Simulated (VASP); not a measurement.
# HfB2 (P1) in VASP: a series of runs

The runs below take HfB2 through single point, with r2SCAN.

All numbers are computed with VASP 6.6.1; they aren't measurements. Logs are shortened: lines on timing, memory, paths and dates and some standing lists are left out, and cuts for length are marked.

## Step 1: The cell of the first run

The typed cell holds 3 atoms: a = 3.108 Å, b = 3.153 Å, c = 3.440 Å, α = 90.49°, β = 89.00°, γ = 119.11°.

## Step 2: Single point, r2SCAN

Input file POSCAR:

```
HfB2
1.0
    3.1080725446      0.0117204006      0.0271046744
   -1.5438782590      2.7485737143     -0.0135074123
    0.0300297829      0.0000598998      3.4398876688
Hf B
1 2
Direct
    0.0136900000      0.0382300000      0.0214300000
    0.3287500000      0.6857600000      0.4970000000
    0.6644900000      0.3069900000      0.4705400000
```

Input file INCAR.step1:

```
PREC     = Accurate       # precision mode
ENCUT    = 520            # plane-wave cutoff, eV
ISMEAR   = -1             # smearing method
SIGMA    = 0.1            # smearing width, eV
LREAL    = False          # projectors in reciprocal space
LASPH    = True           # aspherical terms in the spheres
NELM     = 100            # most SCF steps
NBANDS   = 15             # bands
GGA      = PE             # functional
ALGO     = Normal         # electronic algorithm
EDIFF    = 1E-4           # SCF threshold, eV
LWAVE    = True           # write WAVECAR
LCHARG   = False          # write CHGCAR
```

Input file INCAR.step2:

```
PREC     = Accurate       # precision mode
ENCUT    = 520            # plane-wave cutoff, eV
EDIFF    = 1E-6           # SCF threshold, eV
ISMEAR   = -1             # smearing method
SIGMA    = 0.1            # smearing width, eV
LREAL    = False          # projectors in reciprocal space
LASPH    = True           # aspherical terms in the spheres
NELM     = 100            # most SCF steps
ALGO     = Normal         # electronic algorithm
ISIF     = 2              # what is computed and relaxed
LWAVE    = False          # write WAVECAR
LCHARG   = False          # write CHGCAR
METAGGA  = R2SCAN         # meta-GGA
LMIXTAU  = True         
NBANDS   = 15             # bands
ISTART   = 1
```

Input file KPOINTS:

```
regular mesh
0
Gamma
  7 7 6
```

Potentials or basis: VASP PAW PBE potentials, release 64 (Hf_pv, B).

Command:

```console
$ cat potpaw_PBE.64/Hf_pv/POTCAR potpaw_PBE.64/B/POTCAR > POTCAR
$ cp INCAR.step1 INCAR
$ mpirun -np 1 vasp_std > vasp.out
$ cp INCAR.step2 INCAR
$ mpirun -np 1 vasp_std > vasp.out
```

OUTCAR:

```text
PREC = Accurate
   ENCUT = 520
   EDIFF = 1E-6
   ISMEAR = -1
   LREAL = False
   LASPH = True
   NELM = 100
   ISIF = 2
   METAGGA = R2SCAN
   ISTART = 1

 ion  position               nearest neighbor table
   1  0.014  0.038  0.021-   3 2.26   3 2.37   2 2.42   2 2.45   2 2.46   2 2.53   2 2.54   3 2.54
                             3 2.55   3 2.57   2 2.61   3 2.77
   2  0.329  0.686  0.497-   3 1.72   3 1.82   3 1.93   1 2.42   1 2.45   1 2.46   1 2.53   1 2.54
                             1 2.61
   3  0.664  0.307  0.471-   2 1.72   2 1.82   2 1.93   1 2.26   1 2.37   1 2.54   1 2.55   1 2.57
                             1 2.77

  LATTYP: Found a triclinic cell.
 ALAT       =     3.1082128263
 B/A-ratio  =     1.7365181801
 C/A-ratio  =     1.5120429718
 COS(alpha) =     0.0000717921
 COS(beta)  =     0.3478218861
 COS(gamma) =     0.8599911749

  Lattice vectors:

 A1 = (  -3.1080725446,  -0.0117204006,  -0.0271046744)
 A2 = (  -4.6519508036,   2.7368533137,  -0.0406120867)
 A3 = (  -1.5942240685,  -2.7603540147,  -3.4534849309)

Analysis of symmetry for initial positions (statically):
=====================================================================
 Subroutine PRICEL returns:
 Original cell was already a primitive cell.

 Routine SETGRP: Setting up the symmetry group for a
 triclinic supercell.

 Subroutine GETGRP returns: Found  1 space group operations
 (whereof  1 operations were pure point group operations)
 out of a pool of  2 trial point group operations.

The static configuration has the point symmetry C_1 .

Analysis of symmetry for dynamics (positions and initial velocities):
=====================================================================
 Subroutine PRICEL returns:
 Original cell was already a primitive cell.

 Routine SETGRP: Setting up the symmetry group for a
 triclinic supercell.

 Subroutine GETGRP returns: Found  1 space group operations
 (whereof  1 operations were pure point group operations)
 out of a pool of  2 trial point group operations.

The dynamic configuration has the point symmetry C_1 .

 Subroutine INISYM returns: Found  1 space group operations
 (whereof  1 operations are pure point group operations),
 and found     1 'primitive' translations

----------------------------------------------------------------------------------------

                                     Primitive cell

  volume of cell :      29.4462

  direct lattice vectors                    reciprocal lattice vectors
     3.108072545  0.011720401  0.027104674     0.321087225  0.180341418 -0.002806191
    -1.543878259  2.748573714 -0.013507412    -0.001369117  0.363056054  0.000005630
     0.030029783  0.000059900  3.439887669    -0.002535390  0.000004608  0.290729301

  length of vectors
     3.108212826  3.152522798  3.440018745     0.368276944  0.363058635  0.290740356

  position of ions in fractional coordinates (direct lattice)
     0.013690000  0.038230000  0.021430000
     0.328750000  0.685760000  0.497000000
     0.664490000  0.306990000  0.470540000

  ion indices of the primitive-cell ions
   primitive index   ion index
                 1           1
                 2           2
                 3           3

----------------------------------------------------------------------------------------

 KPOINTS: regular mesh

Automatic generation of k-mesh.
 Grid dimensions read from file:
 generate k-points for:    7    7    6

 Generating k-lattice:

  Cartesian coordinates                     Fractional coordinates (reciprocal lattice)
     0.045869604  0.025763060 -0.000400884     0.142857143 -0.000000000  0.000000000
    -0.000195588  0.051865151  0.000000804     0.000000000  0.142857143  0.000000000
    -0.000422565  0.000000768  0.048454883    -0.000000000  0.000000000  0.166666667

  Length of vectors
     0.052610992  0.051865519  0.048456726

  Shift w.r.t. Gamma in fractional coordinates (k-lattice)
     0.000000000  0.000000000  0.000000000

 Subroutine IBZKPT returns following result:
 ===========================================

[... 47 lines left out ...]
 fundamental gap:      0.1303474435
 Fermi energy:         7.5915750560

 k-point     1 :       0.0000    0.0000    0.0000
  band No.  band energies     occupation
      1     -24.0274      2.00000
      2     -23.5282      2.00000
      3     -23.5143      2.00000
      4      -6.9240      2.00000
      5       3.7784      2.00000
      6       3.9790      2.00000
      7       5.2686      2.00000
      8       5.6892      2.00000
      9      10.9179      0.00000
     10      11.4574      0.00000
     11      11.9779      0.00000
     12      12.6631      0.00000
     13      13.4438      0.00000
     14      13.6223      0.00000
     15      14.5522      0.00000

 k-point     2 :       0.1429   -0.0000   -0.0000
  band No.  band energies     occupation
      1     -24.0013      2.00000
      2     -23.6759      2.00000
      3     -23.5625      2.00000
      4      -6.4628      2.00000
      5       3.0599      2.00000
      6       3.9809      2.00000
      7       4.8052      2.00000
      8       5.6222      2.00000
      9      10.0666      0.00000
     10      11.3299      0.00000
     11      12.0507      0.00000
     12      12.7140      0.00000
     13      13.4410      0.00000
     14      14.7802      0.00000
     15      15.4000      0.00000

 k-point     3 :       0.2857   -0.0000    0.0000
  band No.  band energies     occupation
      1     -24.0261      2.00000
      2     -23.9374      2.00000
      3     -23.6397      2.00000
      4      -5.2096      2.00000
      5       1.0134      2.00000
      6       3.7003      2.00000
      7       4.3158      2.00000
      8       5.6043      2.00000
      9       9.9930      0.00000
     10      10.6421      0.00000
     11      11.7813      0.00000
     12      12.3406      0.00000
     13      13.9897      0.00000
     14      16.7635      0.00000
     15      17.8621      0.00000
[... 343 lines left out ...]
 k-point    23 :      -0.4286    0.4286    0.0000
  band No.  band energies     occupation
      1     -24.3135      2.00000
      2     -23.8847      2.00000
      3     -23.7034      2.00000
      4      -3.2779      2.00000
      5      -1.0353      2.00000
      6       3.2031      2.00000
      7       3.3868      2.00000
      8       4.8611      2.00000
      9      10.2073      0.00000
     10      11.3992      0.00000
     11      12.5193      0.00000
     12      13.5216      0.00000
     13      14.1503      0.00000
     14      16.5875      0.00000
     15      19.4108      0.00000

 k-point    24 :      -0.2857    0.4286    0.0000
  band No.  band energies     occupation
      1     -24.1718      2.00000
      2     -23.9003      2.00000
      3     -23.7547      2.00000
      4      -4.0424      2.00000
      5       0.2539      2.00000
      6       2.1770      2.00000
      7       3.7011      2.00000
      8       6.5579      1.99994
      9       8.4933      0.00024
     10       9.7728      0.00000
     11      13.6799      0.00000
     12      14.4196      0.00000
     13      14.8372      0.00000
     14      17.0324      0.00000
     15      18.4728      0.00000

 [... further k-points ...]
[... 5 lines left out ...]
  --------------------------------------------------------------------------------------
  -------------------------------------------------------------------------------------
  Total        2.3386164     -0.5941032      1.6941267     -0.8009268      0.7280741     -1.2025018
  in kB      127.2450530    -32.3253954     92.1781110    -43.5787466     39.6148027    -65.4286022
  external PRESSURE =      62.3659229 kB  Pullay stress =       0.0000000 kB

 VOLUME and BASIS-vectors are now :
 -----------------------------------------------------------------------------
  energy-cutoff  :      520.00
  volume of cell :       29.45
      direct lattice vectors                 reciprocal lattice vectors
     3.108072545  0.011720401  0.027104674     0.321087225  0.180341418 -0.002806191
    -1.543878259  2.748573714 -0.013507412    -0.001369117  0.363056054  0.000005630
     0.030029783  0.000059900  3.439887669    -0.002535390  0.000004608  0.290729301

 POSITION                                       TOTAL-FORCE (eV/Angst)
 -----------------------------------------------------------------------------------
     -0.01583      0.10524      0.07357         0.497840     -1.581849     -2.288984
     -0.02203      1.88874      1.70927         0.637045     -0.890231      0.560960
      1.60546      0.85160      1.63247        -1.134885      2.472080      1.728024
 -----------------------------------------------------------------------------------
    total drift:                               -0.000111     -0.000303     -0.000765

  FREE ENERGIE OF THE ION-ELECTRON SYSTEM (eV)
  ---------------------------------------------------
  free  energy   TOTEN  =       -62.6548085496 eV

  energy  without entropy=      -62.6457123916  energy(sigma->0) =      -62.65026047
```

Run time: 3.4 min. Hardware: 1 thread of AMD EPYC 7R13 (Zen 3), shared host; peak memory 0.17 GiB.

What came out:

| Item | Value |
| --- | --- |
| Free energy | -62.6548 eV |
| Pressure | 6.2 GPa |
| Largest force | 3.223 eV/Å |
| Band gap on the k mesh | zero (bands 8 and 9 overlap by 0.57 eV) |

Forces in eV/Å, atoms in the order of the input:
```
Hf   0.498 -1.582 -2.289
B    0.637 -0.890  0.561
B   -1.135  2.472  1.728
```

Stress tensor (GPa, compression positive):
```
12.72 -4.36 -6.54
-4.36 -3.23  3.96
-6.54  3.96  9.22
```

Caveat: the stress differs along the axes, from -3 to 13 GPa; the PAW data sets were made with another functional, which shifts forces and pressure a little; spin-orbit coupling is left out, which moves the levels of the heavy elements.

(Continued in part 2 of 2.)

The gap in the log of VASP goes by the Fermi energy; the results here count the filled bands.